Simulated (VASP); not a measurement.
# HgTe (P3_121) in VASP: further runs

Runs on HgTe. Level: r2SCAN. Tasks: single point.

Everything below comes from runs of VASP 6.6.1. Logs are shortened: lines on timing, memory, paths and dates and some standing lists are left out, and cuts for length are marked.

## (1) The cell of the first run

It takes space group P3_121 (No. 152, trigonal). Conventional cell: a = 4.675 Å, b = 4.675 Å, c = 10.386 Å, α = 90.00°, β = 90.00°, γ = 120.00°. Within 3.7 Å of Hg (site symmetry 2) lie 6 Te at 2.71 to 3.69 Å. Within 3.7 Å of Te (site symmetry 2) lie 6 Hg at 2.71 to 3.69 Å.

## (2) Single point, r2SCAN

File POSCAR:

```
HgTe
1.0
    4.6750299528      0.0000000000      0.0000000000
   -2.3375149764      4.0486947026      0.0000000000
    0.0000000000      0.0000000000     10.3860690563
Hg Te
3 3
Direct
    0.3089662148      0.3089662148      0.0000000000
    0.0000000000      0.6910337852      0.6666666667
    0.6910337852      0.0000000000      0.3333333333
    0.4889075504      0.4889075504      0.5000000000
    0.0000000000      0.5110924496      0.1666666667
    0.5110924496      0.0000000000      0.8333333333
```

File INCAR.step1:

```
SYSTEM = HgTe
  PREC = Accurate
  ENCUT = 520
  ISMEAR = 0
  SIGMA = 0.02
  LREAL = .False.
  LASPH = .True.
  NELM = 60
  NBANDS = 36
  GGA = PE
  ALGO = Normal
  EDIFF = 1E-4
  LWAVE = .True.
  LCHARG = .False.
```

File INCAR.step2:

```
SYSTEM = HgTe
  PREC = Accurate
  ENCUT = 520
  EDIFF = 1E-6
  ISMEAR = 0
  SIGMA = 0.02
  LREAL = .False.
  LASPH = .True.
  NELM = 60
  ALGO = Normal
  ISIF = 2
  LWAVE = .False.
  LCHARG = .True.
  METAGGA = R2SCAN
  LMIXTAU = .True.
  LELF = .True.
  LVHAR = .True.
  NBANDS = 36
  ISTART = 1
```

File KPOINTS:

```
regular mesh
0
Gamma
  6 6 4
  0 0 0
```

Potentials or basis: VASP PAW PBE potentials, release 64 (Hg, Te).

The run is started by

```sh
> cat potpaw_PBE.64/Hg/POTCAR potpaw_PBE.64/Te/POTCAR > POTCAR
> cp INCAR.step1 INCAR
> mpirun -np 1 vasp_std > vasp.out
> cp INCAR.step2 INCAR
> mpirun -np 1 vasp_std > vasp.out
```

OUTCAR:

```text
SYSTEM = HgTe
   PREC = Accurate
   ENCUT = 520
   EDIFF = 1E-6
   ISMEAR = 0
   LREAL = .False.
   LASPH = .True.
   NELM = 60
   ISIF = 2
   METAGGA = R2SCAN
   ISTART = 1

 ion  position               nearest neighbor table
   1  0.309  0.309  0.000-   5 2.71   6 2.71   5 3.36   6 3.36   6 3.69   5 3.69
   2  0.000  0.691  0.667-   6 2.71   4 2.71   6 3.36   4 3.36   6 3.69   4 3.69
   3  0.691  0.000  0.333-   5 2.71   4 2.71   5 3.36   4 3.36   5 3.69   4 3.69
   4  0.489  0.489  0.500-   2 2.71   3 2.71   2 3.36   3 3.36   3 3.69   2 3.69
   5  0.000  0.511  0.167-   3 2.71   1 2.71   3 3.36   1 3.36   3 3.69   1 3.69
   6  0.511  0.000  0.833-   2 2.71   1 2.71   2 3.36   1 3.36   2 3.69   1 3.69

  LATTYP: Found a hexagonal cell.
 ALAT       =     4.6750299528
 C/A-ratio  =     2.2216048156

  Lattice vectors:

 A1 = (   4.6750299528,   0.0000000000,   0.0000000000)
 A2 = (  -2.3375149764,   4.0486947026,   0.0000000000)
 A3 = (   0.0000000000,   0.0000000000,  10.3860690563)

Analysis of symmetry for initial positions (statically):
=====================================================================
 Subroutine PRICEL returns:
 Original cell was already a primitive cell.

 Routine SETGRP: Setting up the symmetry group for a
 hexagonal supercell.

 Subroutine GETGRP returns: Found  6 space group operations
 (whereof  2 operations were pure point group operations)
 out of a pool of 24 trial point group operations.

The static configuration has the point symmetry C_2 .
 The point group associated with its full space group is D_3 .

Analysis of symmetry for dynamics (positions and initial velocities):
=====================================================================
 Subroutine PRICEL returns:
 Original cell was already a primitive cell.

 Routine SETGRP: Setting up the symmetry group for a
 hexagonal supercell.

 Subroutine GETGRP returns: Found  6 space group operations
 (whereof  2 operations were pure point group operations)
 out of a pool of 24 trial point group operations.

The dynamic configuration has the point symmetry C_2 .
 The point group associated with its full space group is D_3 .

 Subroutine INISYM returns: Found  6 space group operations
 (whereof  2 operations are pure point group operations),
 and found     1 'primitive' translations

----------------------------------------------------------------------------------------

                                     Primitive cell

  volume of cell :     196.5851

  direct lattice vectors                    reciprocal lattice vectors
     4.675029953  0.000000000  0.000000000     0.213902373  0.123496593  0.000000000
    -2.337514976  4.048694703  0.000000000     0.000000000  0.246993185  0.000000000
     0.000000000  0.000000000 10.386069056     0.000000000  0.000000000  0.096282818

  length of vectors
     4.675029953  4.675029953 10.386069056     0.246993185  0.246993185  0.096282818

  position of ions in fractional coordinates (direct lattice)
     0.308966215  0.308966215  0.000000000
     0.000000000  0.691033785  0.666666667
     0.691033785  0.000000000  0.333333333
     0.488907550  0.488907550  0.500000000
     0.000000000  0.511092450  0.166666667
     0.511092450  0.000000000  0.833333333

  ion indices of the primitive-cell ions
   primitive index   ion index
                 1           1
                 2           2
                 3           3
                 4           4
                 5           5
                 6           6

----------------------------------------------------------------------------------------

 KPOINTS: regular mesh

Automatic generation of k-mesh.
 Grid dimensions read from file:
 generate k-points for:    6    6    4

 Generating k-lattice:

  Cartesian coordinates                     Fractional coordinates (reciprocal lattice)
     0.035650395  0.020582765  0.000000000     0.166666667 -0.000000000  0.000000000
     0.000000000  0.041165531  0.000000000     0.000000000  0.166666667  0.000000000
     0.000000000  0.000000000  0.024070705     0.000000000  0.000000000  0.250000000

  Length of vectors
     0.041165531  0.041165531  0.024070705

  Shift w.r.t. Gamma in fractional coordinates (k-lattice)
     0.000000000  0.000000000  0.000000000

 Subroutine IBZKPT returns following result:
 ===========================================

 Found     24 irreducible k-points:

 Following reciprocal coordinates:
            Coordinates               Weight
  0.000000  0.000000  0.000000      1.000000
  0.166667  0.000000  0.000000      6.000000
  0.333333 -0.000000  0.000000      6.000000
  0.500000  0.000000  0.000000      3.000000
  0.166667  0.166667  0.000000      6.000000
  0.333333  0.166667  0.000000     12.000000
[... 16 lines left out ...]
  0.333333  0.166667  0.500000     12.000000
  0.333333  0.333333  0.500000      2.000000
   k-points           NKPTS =     24   k-points in BZ     NKDIM =     24   number of bands    NBANDS=     36
   number of dos      NEDOS =    301   number of ions     NIONS =      6
   total plane-waves  NPLWV = 103680
   dimension x,y,z NGX =    36 NGY =   36 NGZ =   80
   dimension x,y,z NGXF=    72 NGYF=   72 NGZF=  160
   ions per type =               3   3
   NGX,Y,Z   is equivalent  to a cutoff of  12.80, 12.80, 12.81 a.u.
   NGXF,Y,Z  is equivalent  to a cutoff of  25.60, 25.60, 25.61 a.u.
 SYSTEM =  HgTe
   PREC   = accura    normal or accurate (medium, high low for compatibility)
   ISTART =      1    job   : 0-new  1-cont  2-samecut
   ICHARG =      0    charge: 1-file 2-atom 10-const
   ISPIN  =      1    spin polarized calculation?
   LNONCOLLINEAR =      F non collinear calculations
   LSORBIT =      F    spin-orbit coupling
   LASPH  =      T    aspherical Exc in radial PAW
   ENCUT  =  520.0 eV  38.22 Ry    6.18 a.u.   8.69  8.69 19.31*2*pi/ulx,y,z
   NELM   =     60;   NELMIN=  2; NELMDL=  0     # of ELM steps
   EDIFF  = 0.1E-05   stopping-criterion for ELM
   LREAL  =      F    real-space projection
   EDIFFG = 0.1E-04   stopping-criterion for IOM
   NSW    =      0    number of steps for IOM
   IBRION =     -1    ionic relax: 0-MD 1-quasi-New 2-CG
   NFREE  =      0    steps in history (QN), initial steepest desc. (CG)
   ISIF   =      2    stress and relaxation
   ISYM   =      2    0-nonsym 1-usesym 2-fastsym
   POTIM  = 0.5000    time-step for ionic-motion
   TEBEG  =    0.0;   TEEND  =   0.0 temperature during run
   PSTRESS=    0.0 pullay stress
   NELECT =      54.0000    total number of electrons
   NUPDOWN=      -1.0000    fix difference up-down
   EMIN   =  10.00;   EMAX   =-10.00  energy-range for DOS
   EFERMI =   0.00;   METHOD = LEGACY
   ISMEAR =     0;   SIGMA  =   0.02  broadening in eV -4-tet -1-fermi 0-gaus
   EFERMI_NEDOS =   21; number of points for ismear=-14 and -15
   IALGO  =     38    algorithm
   IMIX   =      4    mixing-type and parameters
     AMIX     =   0.40;   BMIX     =  1.00
     AMIX_MAG =   1.60;   BMIX_MAG =  1.00
  volume/ion in A,a.u.               =      32.76       221.10
  Fermi-wavevector in a.u.,A,eV,Ry     =   1.064198  2.011043 15.408842  1.132518
  Thomas-Fermi vector in A             =   2.199709
   LORBIT       =      0    0 simple, 1 ext, 2 COOP (PROOUT), +10 PAW based schemes
   METAGGA = R2SCAN    functional components
   LHFCALC =     F    Hartree Fock is set to
   AEXX    =    0.0000 exact exchange contribution
   IVDW    =     0    specifies the selected vdW correction
   LEPSILON=     F    determine dielectric tensor
   LRPA    =     F    only Hartree local field effects (RPA)
 non-spin polarized calculation
 Gauss-broadening in eV      SIGMA  =   0.02
  energy-cutoff  :      520.00
  volume of cell :      196.59
 maximum number of plane-waves:      5325
 NGX is ok and might be reduce to    36
   NGX = 17   NGY = 17   NGZ = 39

 number of electron      53.9999998 magnetization

 Free energy of the ion-electron system (eV)
  ---------------------------------------------------
  ext. energy  EPLUGINS =         0.00000000
  ---------------------------------------------------
  free energy    TOTEN  =      -225.26924720 eV

  energy without entropy =     -225.26924720  energy(sigma->0) =     -225.26924720

 E-fermi :   3.0823     XC(G=0):  -9.5736

 val. band max:        2.9411699154   @ k =   0.0000   0.0000   0.5000
 cond. band min:       3.8774912842   @ k =   0.0000   0.0000   0.0000
 fundamental gap:      0.9363213688
 Fermi energy:         3.0823056925

 k-point     1 :       0.0000    0.0000    0.0000
  band No.  band energies     occupation
      1      -9.2944      2.00000
      2      -8.3870      2.00000
      3      -8.3870      2.00000
      4      -4.5830      2.00000
      5      -4.5830      2.00000
      6      -4.2978      2.00000
[... 28 lines left out ...]
     35       7.8826      0.00000
     36       8.6588      0.00000

 k-point     2 :       0.1667    0.0000    0.0000
  band No.  band energies     occupation
      1      -9.1656      2.00000
      2      -8.3723      2.00000
      3      -8.3342      2.00000
      4      -4.6115      2.00000
      5      -4.5954      2.00000
      6      -4.2810      2.00000
[... 28 lines left out ...]
     35       8.0741      0.00000
     36       8.6478      0.00000

 k-point     3 :       0.3333   -0.0000    0.0000
  band No.  band energies     occupation
      1      -8.8620      2.00000
      2      -8.3675      2.00000
      3      -8.2240      2.00000
      4      -4.6040      2.00000
      5      -4.5645      2.00000
      6      -4.2853      2.00000
[... 28 lines left out ...]
     35       8.9246      0.00000
     36       9.4013      0.00000

 k-point     4 :       0.5000    0.0000    0.0000
  band No.  band energies     occupation
      1      -8.6584      2.00000
      2      -8.4004      2.00000
      3      -8.1687      2.00000
      4      -4.5744      2.00000
      5      -4.5207      2.00000
      6      -4.2972      2.00000
[... 28 lines left out ...]
     35       9.2084      0.00000
     36       9.5574      0.00000

 k-point     5 :       0.1667    0.1667    0.0000
  band No.  band energies     occupation
      1      -8.9473      2.00000
      2      -8.3455      2.00000
      3      -8.2706      2.00000
      4      -4.6154      2.00000
      5      -4.5842      2.00000
      6      -4.2289      2.00000
[... 655 lines left out ...]
 k-point    22 :       0.1667    0.1667    0.5000
  band No.  band energies     occupation
      1      -8.7821      2.00000
      2      -8.7328      2.00000
      3      -8.0280      2.00000
      4      -4.8928      2.00000
      5      -4.2873      2.00000
      6      -4.1976      2.00000
[... 28 lines left out ...]
     35       8.9894      0.00000
     36       9.1601      0.00000

 k-point    23 :       0.3333    0.1667    0.5000
  band No.  band energies     occupation
      1      -8.6044      2.00000
      2      -8.5033      2.00000
      3      -8.1191      2.00000
      4      -4.8624      2.00000
      5      -4.2516      2.00000
      6      -4.1975      2.00000
[... 28 lines left out ...]
     35       8.9628      0.00000
     36       9.5957      0.00000

 k-point    24 :       0.3333    0.3333    0.5000
  band No.  band energies     occupation
      1      -8.4778      2.00000
      2      -8.4778      2.00000
      3      -8.1620      2.00000
      4      -4.8531      2.00000
      5      -4.1898      2.00000
      6      -4.1898      2.00000
[... 28 lines left out ...]
     35       9.2926      0.00000
     36       9.2926      0.00000

------------------------ aborting loop because EDIFF is reached ----------------------------------------

  FORCE on cell =-STRESS in cart. coord.  units (eV):
  Direction    XX          YY          ZZ          XY          YZ          ZX
  --------------------------------------------------------------------------------------
  -------------------------------------------------------------------------------------
  Total        0.1577636      0.1577636      0.1900054      0.0000000      0.0000000     -0.0000000
  in kB        1.2857807      1.2857807      1.5485522      0.0000000      0.0000000     -0.0000000
  external PRESSURE =       1.3733712 kB  Pullay stress =       0.0000000 kB

 VOLUME and BASIS-vectors are now :
 -----------------------------------------------------------------------------
  energy-cutoff  :      520.00
  volume of cell :      196.59
      direct lattice vectors                 reciprocal lattice vectors
     4.675029953  0.000000000  0.000000000     0.213902373  0.123496593  0.000000000
    -2.337514976  4.048694703  0.000000000     0.000000000  0.246993185  0.000000000
     0.000000000  0.000000000 10.386069056     0.000000000  0.000000000  0.096282818

 POSITION                                       TOTAL-FORCE (eV/Angst)
 -----------------------------------------------------------------------------------
      0.72221      1.25091      0.00000         0.003036      0.005259      0.000000
     -1.61530      2.79778      6.92405         0.003036     -0.005259      0.000000
      3.23060      0.00000      3.46202        -0.006072     -0.000000     -0.000000
      1.14283      1.97944      5.19303        -0.018272     -0.031647      0.000000
     -1.19469      2.06926      1.73101        -0.018272      0.031647      0.000000
      2.38937      0.00000      8.65506         0.036543      0.000000     -0.000000
 -----------------------------------------------------------------------------------
    total drift:                               -0.000003     -0.000006      0.000000

  FREE ENERGIE OF THE ION-ELECTRON SYSTEM (eV)
  ---------------------------------------------------
  free  energy   TOTEN  =      -225.2692471978 eV

  energy  without entropy=     -225.2692471978  energy(sigma->0) =     -225.26924720
```

Wall time 11 min (1 thread of Intel Xeon Platinum 8488C (Sapphire Rapids), shared host); peak memory 0.43 GiB.

What came out:

* Free energy: -225.2692 eV
* Pressure: 0.1 GPa
* Largest force: 0.037 eV/Å
* Band gap on the k mesh: 0.94 eV (least direct gap 1.11 eV)

Forces on the atoms (eV/Å):
```
Hg   0.003  0.005  0.000
Hg   0.003 -0.005  0.000
Hg  -0.006  0.000  0.000
Te  -0.018 -0.032  0.000
Te  -0.018  0.032  0.000
Te   0.037  0.000  0.000
```

Levels at points of the mesh, in eV from the valence-band top:
```tsv
k point	band 25	band 26	band 27	band 28	band 29	band 30
(0.00, 0.00, 0.00)	-0.18	-0.17	-0.17	0.94	2.54	2.54
(0.50, 0.00, 0.00)	-1.30	-1.04	-0.86	1.05	1.94	2.09
(0.00, 0.00, 0.50)	-0.27	-0.27	0.00	1.81	1.81	2.52
(0.50, 0.00, 0.50)	-1.93	-1.02	-0.74	1.34	1.88	2.72
```

Caveat: the PAW data sets were made with another functional, which shifts forces and pressure a little; spin-orbit coupling is left out, which moves the levels of the heavy elements.

## (3) Single point, r2SCAN (biaxial strain in the a-b plane: -3.0 %, then relaxed in part)

File POSCAR:

```
HgTe
1.0
    4.5347790542      0.0000000000      0.0000000000
   -2.2673895271      3.9272338615      0.0000000000
    0.0000000000      0.0000000000     10.5699183407
Hg Te
3 3
Direct
    0.3266146159      0.3266146159      0.0000000000
    0.0000000000      0.6733853841      0.6666666667
    0.6733853841      0.0000000000      0.3333333333
    0.4763564236      0.4763564236      0.5000000000
    0.0000000000      0.5236435764      0.1666666667
    0.5236435764      0.0000000000      0.8333333333
```

File INCAR.step1:

```
SYSTEM = HgTe
ALGO = Normal
EDIFF = 1E-4
ENCUT = 520
GGA = PE
ISMEAR = 0
LASPH = .TRUE.
LCHARG = .FALSE.
LREAL = .FALSE.
LWAVE = .TRUE.
NBANDS = 36
NELM = 60
PREC = Accurate
SIGMA = 0.02
```

File INCAR.step2:

```
SYSTEM = HgTe
ALGO = Normal
EDIFF = 1E-6
ENCUT = 520
ISIF = 2
ISMEAR = 0
ISTART = 1
LASPH = .TRUE.
LCHARG = .TRUE.
LELF = .TRUE.
LMIXTAU = .TRUE.
LREAL = .FALSE.
LVHAR = .TRUE.
LWAVE = .FALSE.
METAGGA = R2SCAN
NBANDS = 36
NELM = 60
PREC = Accurate
SIGMA = 0.02
```

File KPOINTS:

```
k-points
0
G
  6 6 4
  0 0 0
```

Potentials or basis: VASP PAW PBE potentials, release 64 (Hg, Te).

The run is started by

```sh
> cat potpaw_PBE.64/Hg/POTCAR potpaw_PBE.64/Te/POTCAR > POTCAR
> cp INCAR.step1 INCAR
> mpirun -np 1 vasp_std > vasp.out
> cp INCAR.step2 INCAR
> mpirun -np 1 vasp_std > vasp.out
```

It took 4.2 min on 1 thread of Intel Xeon 6975P-C (Granite Rapids), shared host; peak memory 0.42 GiB.

The run converged. Its results:

| Item | Value |
| --- | --- |
| Free energy | -225.2373 eV |
| Pressure | 0.8 GPa |
| Largest force | 0.033 eV/Å |
| Band gap on the k mesh | 0.70 eV (least direct gap 0.90 eV) |

Forces in eV/Å, atoms in the order of the input:
```
Hg   0.004  0.007  0.000
Hg   0.004 -0.007  0.000
Hg  -0.008  0.000  0.000
Te  -0.017 -0.029  0.000
Te  -0.017  0.029  0.000
Te   0.033  0.000  0.000
```

Stress tensor (GPa, compression positive):
```
1.08 0.00 0.00
0.00 1.08 0.00
0.00 0.00 0.17
```

Levels at points of the mesh, in eV from the valence-band top:
```tsv
k point	band 24	band 25	band 26	band 27	band 28	band 29	band 30	band 31
(0.00, 0.00, 0.00)	-1.21	-0.35	-0.17	-0.17	0.73	2.61	2.61	3.61
(0.50, 0.00, 0.00)	-2.12	-1.52	-1.10	-0.97	0.70	1.76	1.89	2.96
(0.00, 0.00, 0.50)	-1.25	-0.27	-0.27	0.00	1.70	1.70	2.63	3.17
(0.50, 0.00, 0.50)	-2.07	-1.99	-1.13	-0.95	1.08	1.60	2.72	2.91
```

Caveat: the cell differs from its parent crystal (biaxial strain in the a-b plane: -3.0 %, then relaxed in part); the PAW data sets were made with another functional, which shifts forces and pressure a little; spin-orbit coupling is left out, which moves the levels of the heavy elements. A k mesh can miss the band edges.

(Continued in part 2 of 2.)
